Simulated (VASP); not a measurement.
# Ga8As7 (a cell with a defect) in VASP: single point with PBE

Aim: the single point of Ga8As7 (a cell with a defect) with PBE.

Program: VASP 6.6.1. These are calculated values, not measurements. Logs are shortened: lines on timing, memory, paths and dates and some standing lists are left out, and cuts for length are marked.

### 1 The cell of the first run

The cell holds a defect, 15 atoms: a = 8.125 Å, b = 8.125 Å, c = 8.125 Å, α = 60.00°, β = 60.00°, γ = 60.00°.

### 2 Single point, PBE, collinear spin (atoms taken out, then relaxed in part)

File INCAR:

```
PREC = Accurate
ENCUT = 520
EDIFF = 1E-6
ISMEAR = 0
SIGMA = 0.02
LREAL = Auto
LASPH = True
NELM = 150
ALGO = Normal
ISIF = 2
LWAVE = False
LCHARG = True
ISPIN = 2
MAGMOM = 0.25 0 0 0 0.25 0.25 0.25 0 0 0 0 0 0 0 0
LORBIT = 11
GGA = PE
LVHAR = True
NBANDS = 86
KPAR = 4
```

File KPOINTS:

```
Automatic mesh
0
Gamma
  3 3 3
```

File POSCAR:

```
Ga8As7
1.0
    0.0000000000      5.7453846542     -5.7453846542
    5.7453846542      5.7453846542      0.0000000000
    5.7453846542      0.0000000000     -5.7453846542
Ga As
8 7
Direct
    0.4752893342      0.4861449696      0.0521044699
    0.5042156861      0.0036868672     -0.0120367348
    0.9930108866      0.4960512232     -0.0070128917
    0.9932234652      0.0177842646     -0.0066738486
    0.5130050892      0.5142258099      0.5133855831
    0.5118460763     -0.0366973799      0.5128905355
    1.0504522437      0.4869390186      0.4755401290
    0.9879935358      0.0035815781      0.5043405736
    0.3672923784      0.8832093321      0.3674052794
    0.8811988562      0.3770578558      0.3688596561
    0.8809220330      0.8725285513      0.3690995722
    0.3688094927      0.3769550824      0.8816087598
    0.3688295146      0.8719504015      0.8819055585
    0.8612784099      0.3885128588      0.8615002125
    0.8767530060      0.8732651939      0.8768360911
```

Potentials or basis: VASP PAW PBE potentials, release 64 (Ga_d, As).

Run with:

```sh
$ cat potpaw_PBE.64/Ga_d/POTCAR potpaw_PBE.64/As/POTCAR > POTCAR
$ mpirun -np 4 vasp_std > vasp.out
```

OUTCAR:

```text
PREC = Accurate
   ENCUT = 520
   EDIFF = 1E-6
   ISMEAR = 0
   LREAL = Auto
   LASPH = True
   NELM = 150
   ISIF = 2
   ISPIN = 2
   LORBIT = 11
   GGA = PE

 ion  position               nearest neighbor table
   1  0.475  0.486  0.052-  13 2.58  12 2.58  14 2.60
   2  0.504  0.004  0.988-  15 2.47  13 2.48  12 2.48   9 2.52
   3  0.993  0.496  0.993-  14 2.46  12 2.50  10 2.50  15 2.51
   4  0.993  0.018  0.993-  14 2.46  13 2.50  11 2.50  15 2.51
   5  0.513  0.514  0.513-  12 2.46  10 2.46   9 2.47
   6  0.512  0.963  0.513-  13 2.46  11 2.46   9 2.47
   7  0.050  0.487  0.476-  11 2.57  10 2.58  14 2.60
   8  0.988  0.004  0.504-  15 2.47  11 2.48  10 2.48   9 2.52
   9  0.367  0.883  0.367-   5 2.47   6 2.47   8 2.52   2 2.52
  10  0.881  0.377  0.369-   5 2.46   8 2.48   3 2.50   7 2.58
  11  0.881  0.873  0.369-   6 2.46   8 2.48   4 2.50   7 2.57
  12  0.369  0.377  0.882-   5 2.46   2 2.48   3 2.50   1 2.58
  13  0.369  0.872  0.882-   6 2.46   2 2.48   4 2.50   1 2.58
  14  0.861  0.389  0.862-   4 2.46   3 2.46   7 2.60   1 2.60
  15  0.877  0.873  0.877-   8 2.47   2 2.47   3 2.51   4 2.51

  LATTYP: Found a face centered cubic cell.
 ALAT       =    11.4907693084

  Lattice vectors:

 A1 = (   0.0000000000,   5.7453846542,  -5.7453846542)
 A2 = (   5.7453846542,   5.7453846542,   0.0000000000)
 A3 = (   5.7453846542,   0.0000000000,  -5.7453846542)

Analysis of symmetry for initial positions (statically):
=====================================================================
 Subroutine PRICEL returns:
 Original cell was already a primitive cell.

 Routine SETGRP: Setting up the symmetry group for a
 face centered cubic supercell.

 Subroutine GETGRP returns: Found  1 space group operations
 (whereof  1 operations were pure point group operations)
 out of a pool of 48 trial point group operations.

The static configuration has the point symmetry C_1 .

Analysis of symmetry for dynamics (positions and initial velocities):
=====================================================================
 Subroutine PRICEL returns:
 Original cell was already a primitive cell.

 Routine SETGRP: Setting up the symmetry group for a
 face centered cubic supercell.

 Subroutine GETGRP returns: Found  1 space group operations
 (whereof  1 operations were pure point group operations)
 out of a pool of 48 trial point group operations.

[... 1364 lines left out ...]

 spin component 2

 k-point     1 :       0.0000    0.0000    0.0000
  band No.  band energies     occupation
      1     -11.9777      1.00000
      2     -11.9635      1.00000
      3     -11.9489      1.00000
      4     -11.9339      1.00000
      5     -11.9241      1.00000
      6     -11.9031      1.00000
[... 1165 lines left out ...]
     80       6.6860      0.00000
     81       6.7981      0.00000
 [bands above 81 left out]

------------------------ aborting loop because EDIFF is reached ----------------------------------------

  FORCE on cell =-STRESS in cart. coord.  units (eV):
  Direction    XX          YY          ZZ          XY          YZ          ZX
  --------------------------------------------------------------------------------------
  -------------------------------------------------------------------------------------
  Total       -1.5206604     -1.5092773     -1.5682087      1.4317642     -0.0107002     -0.0044484
  in kB       -6.4232597     -6.3751777     -6.6241036      6.0477629     -0.0451975     -0.0187900
  external PRESSURE =      -6.4741803 kB  Pullay stress =       0.0000000 kB

 VOLUME and BASIS-vectors are now :
 -----------------------------------------------------------------------------
  energy-cutoff  :      520.00
  volume of cell :      379.30
      direct lattice vectors                 reciprocal lattice vectors
     0.000000000  5.745384654 -5.745384654    -0.087026375  0.087026375 -0.087026375
     5.745384654  5.745384654  0.000000000     0.087026375  0.087026375  0.087026375
     5.745384654  0.000000000 -5.745384654     0.087026375 -0.087026375 -0.087026375

 POSITION                                       TOTAL-FORCE (eV/Angst)
 -----------------------------------------------------------------------------------
      3.09245      5.52381     -3.03008         0.007830     -0.022071      0.007616
      5.69741      2.91810     -8.57314         0.002565     -0.002691     -0.000442
      8.55510      8.55523    -11.41032         0.010942      0.012687      0.001402
      5.80922      5.80863    -11.41349        -0.012423     -0.014942      0.004352
      5.90402      5.90184     -5.89701        -0.018962     -0.017923      0.004273
      8.48130      8.47530     -5.88751        -0.004900      0.005635      0.013844
      5.52981      3.08752     -3.02203        -0.019627      0.010278     -0.000145
      2.91821      5.69698     -8.57403        -0.001086      0.001283      0.005558
      7.18526      7.18461     -4.22112         0.006526      0.005087     -0.010188
      4.28558      7.22917     -7.18207         0.007237      0.016911     -0.019002
      7.13363     10.07425     -7.18185        -0.000132     -0.003177     -0.014091
      7.23093      4.28470     -7.18413         0.023760      0.010895     -0.019117
     10.07658      7.12876     -7.18595        -0.004804     -0.002937     -0.011446
      7.18181      7.18053     -9.89803         0.001304      0.000016      0.022212
     10.05501     10.05453    -10.07504         0.001768      0.000949      0.015173
 -----------------------------------------------------------------------------------
    total drift:                                0.004584     -0.000982      0.009323

  FREE ENERGIE OF THE ION-ELECTRON SYSTEM (eV)
  ---------------------------------------------------
  free  energy   TOTEN  =       -58.7810445711 eV

  energy  without entropy=      -58.7801881061  energy(sigma->0) =      -58.78061634

 total charge

# of ion       s       p       d       tot
------------------------------------------
    1        0.998   0.544   9.956  11.498
    2        0.881   0.756   9.986  11.623
    3        0.881   0.754   9.986  11.620
    4        0.881   0.754   9.986  11.621
    5        0.944   0.657   9.968  11.568
    6        0.945   0.653   9.967  11.565
    7        0.997   0.546   9.956  11.499
    8        0.881   0.756   9.986  11.622
    9        1.220   1.544   0.029   2.793
   10        1.222   1.541   0.028   2.791
   11        1.222   1.541   0.028   2.791
   12        1.222   1.541   0.028   2.791
   13        1.222   1.541   0.028   2.791
   14        1.231   1.518   0.028   2.777
   15        1.211   1.566   0.028   2.805
--------------------------------------------------
tot         15.957  16.210  79.988 112.154

 magnetization (x)

# of ion       s       p       d       tot
------------------------------------------
    1       -0.000  -0.000   0.000  -0.000
    2        0.000  -0.000  -0.000  -0.000
    3        0.000  -0.000   0.000   0.000
    4        0.000  -0.000  -0.000  -0.000
    5       -0.000  -0.000  -0.000  -0.000
    6       -0.000  -0.000  -0.000  -0.000
    7       -0.000  -0.000  -0.000  -0.000
    8        0.000  -0.000   0.000   0.000
    9        0.000   0.000   0.000   0.000
   10        0.000   0.000   0.000   0.000
   11       -0.000   0.000   0.000   0.000
   12        0.000   0.000   0.000   0.000
   13       -0.000   0.000   0.000   0.000
   14       -0.000   0.000  -0.000   0.000
   15        0.000   0.000  -0.000   0.000
--------------------------------------------------
tot         -0.000  -0.000  -0.000  -0.000
```

OSZICAR:

```text
N       E                     dE             d eps       ncg     rms          rms(c)
DAV:   1     0.141320898399E+04    0.14132E+04   -0.59793E+04  5260   0.226E+03
DAV:   2     0.247716879966E+03   -0.11655E+04   -0.11191E+04  4896   0.652E+02
DAV:   3    -0.332550865775E+02   -0.28097E+03   -0.26535E+03  5976   0.208E+02
DAV:   4    -0.584641191166E+02   -0.25209E+02   -0.24663E+02  5626   0.597E+01
DAV:   5    -0.599656153220E+02   -0.15015E+01   -0.14936E+01  6408   0.152E+01    0.811E+00
DAV:   6    -0.588484170091E+02    0.11172E+01   -0.22954E+00  6702   0.115E+01    0.430E+00
DAV:   7    -0.587613948464E+02    0.87022E-01   -0.10831E+00  5440   0.396E+00    0.220E+00
DAV:   8    -0.587762239459E+02   -0.14829E-01   -0.15842E-01  6096   0.232E+00    0.950E-01
DAV:   9    -0.587789569304E+02   -0.27330E-02   -0.28329E-02  6130   0.819E-01    0.233E-01
DAV:  10    -0.587802404458E+02   -0.12835E-02   -0.61191E-03  5630   0.570E-01    0.130E-01
DAV:  11    -0.587806103506E+02   -0.36990E-03   -0.83668E-04  5664   0.226E-01    0.756E-02
DAV:  12    -0.587809769684E+02   -0.36662E-03   -0.46006E-04  5282   0.167E-01    0.263E-02
DAV:  13    -0.587810343684E+02   -0.57400E-04   -0.10938E-04  5744   0.108E-01    0.115E-02
DAV:  14    -0.587810421631E+02   -0.77947E-05   -0.35089E-05  5908   0.400E-02    0.687E-03
DAV:  15    -0.587810442063E+02   -0.20432E-05   -0.78337E-06  4960   0.295E-02    0.262E-03
DAV:  16    -0.587810445711E+02   -0.36483E-06   -0.15135E-06  3404   0.158E-02
   1 F= -.58781045E+02 E0= -.58780616E+02  d E =-.856465E-03  mag=    -0.0000
```

stdout:

```text
POSCAR found type information on POSCAR GaAs
 POSCAR found :  2 types and      15 ions
 scaLAPACK will be used
 LDA part: xc-table for (Slater+PW92), standard interpolation
 POSCAR, INCAR and KPOINTS ok, starting setup
 FFT: planning ... GRIDC
 FFT: planning ... GRID_SOFT
 FFT: planning ... GRID
 WAVECAR not read
 entering main loop
```

Wall time 7.5 min (4 MPI ranks of Intel Xeon Platinum 8259CL at 2.50GHz (Skylake/Cascade Lake), shared host); peak memory 1 GiB.

What came out:

| Quantity | Value |
| --- | --- |
| Free energy | -58.7810 eV |
| Pressure | -0.6 GPa |
| Largest force | 0.032 eV/Å |
| Net moment | 0.00 μB per cell |
| Valence electrons inside the program's atomic spheres | Ga 11.50, 11.62, 11.57, 11.56 (each value once); As 2.79, 2.78, 2.81 (each value once) |

Forces in eV/Å, atoms in the order of the input:
```
Ga   0.008 -0.022  0.008
Ga   0.003 -0.003  0.000
Ga   0.011  0.013  0.001
Ga  -0.012 -0.015  0.004
Ga  -0.019 -0.018  0.004
Ga  -0.005  0.006  0.014
Ga  -0.020  0.010  0.000
Ga  -0.001  0.001  0.006
As   0.007  0.005 -0.010
As   0.007  0.017 -0.019
As   0.000 -0.003 -0.014
As   0.024  0.011 -0.019
As  -0.005 -0.003 -0.011
As   0.001  0.000  0.022
As   0.002  0.001  0.015
```

Levels at points of the mesh, in eV from the Fermi level:
Spin up:
```
           k point  band 66  band 67  band 68  band 69  band 70  band 71  band 72  band 73
(0.00, 0.00, 0.00)    -1.09    -0.55    -0.50    -0.49     0.16     0.66     0.71     0.77
```
Spin down:
| k point | band 65 | band 66 | band 67 | band 68 | band 69 | band 70 | band 71 | band 72 | band 73 | band 74 |
| --- | --- | --- | --- | --- | --- | --- | --- | --- | --- | --- |
| (0.00, 0.00, 0.00) | -1.13 | -1.09 | -0.55 | -0.50 | -0.49 | 0.16 | 0.66 | 0.71 | 0.77 | 1.15 |

Caveat: the cell differs from its parent crystal (atoms taken out, then relaxed in part).
